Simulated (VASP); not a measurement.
Input of a VASP 6.6.1 run:

Contents of INCAR:

```
PREC = Accurate
ENCUT = 520
EDIFF = 1E-6
ISMEAR = -1
SIGMA = 0.01
LREAL = Auto
LASPH = T
NELM = 120
ALGO = Normal
ISIF = 2
LWAVE = F
LCHARG = F
GGA = PE
NBANDS = 98
NELECT = 152.0
GGA_COMPAT = F
```

File KPOINTS:

```
Automatic mesh
0
Gamma
  2 2 2
  0.5 0.5 0.5
```

File POSCAR:

```
TiB16N18
1.0
    7.4650312800      0.0000000000      0.0000000000
   -3.7325156400      6.4649067300      0.0000000000
    0.0000000000      0.0000000000      6.4954828800
B Ti N
16 1 18
Direct
    0.0955505800      0.2037515800      0.3411141700
    0.1030846900      0.5351955600      0.2402259100
    0.1780731600      0.4431819700      0.6575191800
    0.1041920000      0.8722532100      0.2693098300
    0.1852575300      0.7777626600      0.7402620700
    0.4291868000      0.1973153300      0.2573163500
    0.5252453000      0.1001795500      0.7808140300
    0.4323069400      0.5367222100      0.2677936300
    0.4347849300      0.8692864400      0.2414470300
    0.5204845200      0.7743768900      0.6884171900
    0.7683057300      0.1993379900      0.2434403100
    0.8561846000      0.1129491900      0.6711679500
    0.7711394500      0.5366738200      0.2532776400
    0.8567360900      0.4414972800      0.7607357100
    0.7704434000      0.8708354900      0.2488835800
    0.8680971400      0.7821154800      0.7347421400
    0.4862789400      0.4522515000      0.8946759700
    0.0570981400      0.2367726500      0.5755283600
    0.2132503400      0.0905561900      0.2939625200
    0.0775281100      0.5490601700      0.7403359600
    0.2132699700      0.4240724900      0.2437079800
    0.0811522200      0.8865382100      0.7337027800
    0.2124874800      0.7583579400      0.2426019500
    0.4260324900      0.2029783600      0.8607477900
    0.5453608400      0.0906030100      0.2480091500
    0.4014842100      0.5538858600      0.6522290600
    0.5456221200      0.4254625000      0.2491939700
    0.4135316100      0.8846154000      0.7298010000
    0.5463239700      0.7581832300      0.2345118700
    0.7492065100      0.2163673000      0.7492810800
    0.8779314000      0.0892623300      0.2459134900
    0.7540846700      0.5580948400      0.7868447800
    0.8793129300      0.4238968100      0.2466884000
    0.7463002200      0.8854824400      0.6890791300
    0.8797510400      0.7575087400      0.2625254000
```

Potentials or basis: VASP PAW PBE potentials, release 64 (B, Ti_sv, N).

Run with:

```console
$ cat potpaw_PBE.64/B/POTCAR potpaw_PBE.64/Ti_sv/POTCAR potpaw_PBE.64/N/POTCAR > POTCAR
$ mpirun -np 1 vasp_std > vasp.out
```

Problem. What does it give for the largest force?

Solution. 0.415 eV/Å.

Forces in eV/Å, atoms in the order of the input:
```
B   -0.074  0.062 -0.008
B   -0.143  0.080 -0.019
B    0.101 -0.136 -0.112
B   -0.199  0.096  0.071
B    0.118 -0.058 -0.029
B   -0.200  0.154  0.012
B    0.157  0.023 -0.075
B   -0.139  0.127  0.022
B   -0.162  0.086 -0.038
B    0.076  0.030  0.068
B   -0.138  0.061 -0.010
B    0.260 -0.061 -0.110
B   -0.177  0.074 -0.035
B    0.202 -0.073 -0.010
B   -0.116  0.074 -0.010
B    0.109 -0.166  0.002
Ti   0.102 -0.167 -0.047
N   -0.117 -0.023  0.059
N    0.130 -0.070 -0.010
N   -0.187  0.113  0.006
N    0.137 -0.028  0.120
N   -0.044  0.027 -0.114
N    0.217 -0.084 -0.005
N   -0.213  0.045  0.062
N    0.209 -0.142 -0.035
N    0.104  0.003  0.086
N    0.134 -0.067 -0.006
N   -0.106 -0.055  0.040
N    0.104 -0.163 -0.112
N   -0.263  0.049  0.099
N    0.092 -0.094  0.059
N   -0.173  0.369  0.074
N    0.158 -0.083  0.020
N   -0.052  0.030  0.013
N    0.094 -0.034 -0.027
```

Caveat: the cell carries a net charge on a neutralising background, which shifts energy and pressure.

Run time: the PBE single point behind this (35 atoms in its input) took 17 min on one MPI rank of virtual AMD Turin. The host was shared with other jobs, which can slow a run.
